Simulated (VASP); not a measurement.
The system is CsN.

```
Cs N
1.0
     3.58000    0.00000    0.00000
     0.00000    3.58000    0.00000
     0.00000    0.00000    4.83300
Cs N
1 1
Direct
  0.00000 0.00000 0.00000
  0.50000 0.50000 0.50000
```

| Item | Value |
| --- | --- |
| Program | VASP 6.6.1 |
| Task | relaxation of cell and atoms |
| Functional | PBEsol |
| Potentials or basis | VASP PAW PBE potentials, release 64 (Cs_sv, N) |
| Cutoff | 600 eV |
| k mesh | 6 × 6 × 5 |
| Occupations | fermi-dirac, width 0.02 eV |
| Spin | no spin polarisation |

At the start: pressure -4.2 GPa; volume 30.97 Å³/atom.

Problem. Where does the relaxation end?

Solution. Over 10 steps the energy falls by 207.7 meV/atom and the volume is 23.21 Å³/atom (-25.1 %); space group P4/mmm (No. 123, to 0.1 Å) before and after.

The path:
| step | energy change (eV) | largest force (eV/Å) | pressure (GPa) | volume (Å³) |
| --- | --- | --- | --- | --- |
| 1 | 0.0000 | 0.0000 | -4.24 | 61.94 |
| 2 | -0.2500 | 0.0000 | -3.24 | 54.82 |
| 3 | -0.3812 | 0.0000 | -1.35 | 49.09 |
| 4 | -0.2650 | 0.0000 | 7.24 | 38.55 |
| 5 | -0.4078 | 0.0000 | 0.30 | 46.01 |
| 6 | -0.4083 | 0.0000 | 0.56 | 45.62 |
| 7 | -0.4134 | 0.0000 | 0.16 | 46.14 |
| 8 | -0.4151 | 0.0000 | -0.20 | 46.67 |
| 9 | -0.4151 | 0.0000 | -0.19 | 46.65 |
| 10 | -0.4153 | 0.0000 | -0.05 | 46.42 |

Final structure:
```cif
data_structure
_symmetry_space_group_name_H-M 'P 1'
_symmetry_Int_Tables_number 1
_cell_length_a 3.4659
_cell_length_b 3.4659
_cell_length_c 3.8640
_cell_angle_alpha 90.000
_cell_angle_beta 90.000
_cell_angle_gamma 90.000
_cell_volume 46.42
loop_
_atom_site_label
_atom_site_type_symbol
_atom_site_fract_x
_atom_site_fract_y
_atom_site_fract_z
_atom_site_occupancy
Cs1 Cs 0.00000 0.00000 0.00000 1
N1 N 0.50000 0.50000 0.50000 1
```

Caveat: the volume moved by over 15 % at a fixed basis, so the end points are rough; the PAW data sets were made with another functional, which shifts forces and pressure a little.

The PBEsol cell relaxation behind this (2 atoms in its input) needed 2.2 min of wall time on one MPI rank of Intel Xeon 8481C. Command: `mpirun -np 1 vasp_std > vasp.out`. The host was shared with other jobs, which can slow a run.
